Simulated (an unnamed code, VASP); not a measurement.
## Cd in VASP and in the unnamed code

The input INCAR:

```
SYSTEM = Cd
ALGO = Normal
EDIFF = 1E-6
ENCUT = 520
GGA = PE
ISIF = 2
ISMEAR = 0
LASPH = .TRUE.
LCHARG = .FALSE.
LREAL = .FALSE.
LWAVE = .FALSE.
NBANDS = 19
NELM = 60
PREC = Accurate
SIGMA = 1.0
```

KPOINTS

```
k-points
0
G
  12 12 6
  0 0 0
```

Contents of POSCAR:

```
Cd
1.0
    3.0007103730      0.0000000000      0.0000000000
   -1.5003551865      2.5986914124      0.0000000000
    0.0000000000      0.0000000000      5.9261569577
Cd
2
Direct
    0.3333333333      0.6666666667      0.2500000000
    0.6666666667      0.3333333333      0.7500000000
```

Input for the unnamed code:

```yaml
crystal:
  lattice:
    - [3.000710373, 0.0, 0.0]
    - [-1.5003551865, 2.5986914124, 0.0]
    - [0.0, 0.0, 5.9261569577]
  atoms:
    - { symbol: Cd, position: [0.3333333333, 0.6666666667, 0.25] }
    - { symbol: Cd, position: [0.6666666667, 0.3333333333, 0.75] }
hamiltonian:
  xc: pbe
  pseudopotentials:
    kind: paw
    paw:
      Cd: "pseudopotentials/Cd.paw"
basis:
  ecutwfc: 420
  fft_grid_basis: typed
kpoints:
  mp_grid: { grid: [12, 12, 6], shift: [0, 0, 0] }
magnetization:
  spin_polarized: false
scf:
  occupations: { method: gaussian, width: 1.0 }
  lower_state_search: "off"
output:
  stress: true
  write_density: true
  write_potential: true
  elf: true
  volumetric_format: npy
```

Alike in both runs: task single point; functional PBE; k mesh 12 × 12 × 6; occupations gaussian, width 1 eV; no spin polarisation.

```csv
,VASP,unnamed code
version,VASP 6.6.1,unnamed code
potentials or method,"VASP PAW PBE potentials, release 64 (Cd)","plane waves (420 eV) with PAW, scalar-relativistic"
plane-wave cutoff (eV),520,420
valence electrons in the cell,24,40
```

The unnamed code gave:

* pressure (GPa): 0.9
* traceless stress, the component that is largest in VASP (GPa): -1.07

Estimate VASP's values.

pressure (GPa): 1.2; traceless stress, the component that is largest in VASP (GPa): -1.20.

VASP's potentials hold 24 valence electrons a cell and the unnamed code's 40, so a difference there can come from the potentials and not from the codes.

How long it took:

|  | VASP | unnamed code |
| --- | --- | --- |
| wall time | not given | 6.5 s |
| run on | 1 core | 1 thread |
| processor | Intel Xeon Platinum 8259CL (Skylake/Cascade Lake) | Intel Xeon Platinum 8259CL (Skylake/Cascade Lake) |
| launch command | `mpirun -np 1 vasp_std > vasp.out` | `dft run input.yaml --threads 1 --pin off --max-ram 3584MiB --backend cpu --events-out ev --progress --plain --runs-dir out` |

Each time is that of a single run on a host shared with other jobs, which can slow it. A time includes anything else that the run computed. The unnamed code was a development build.
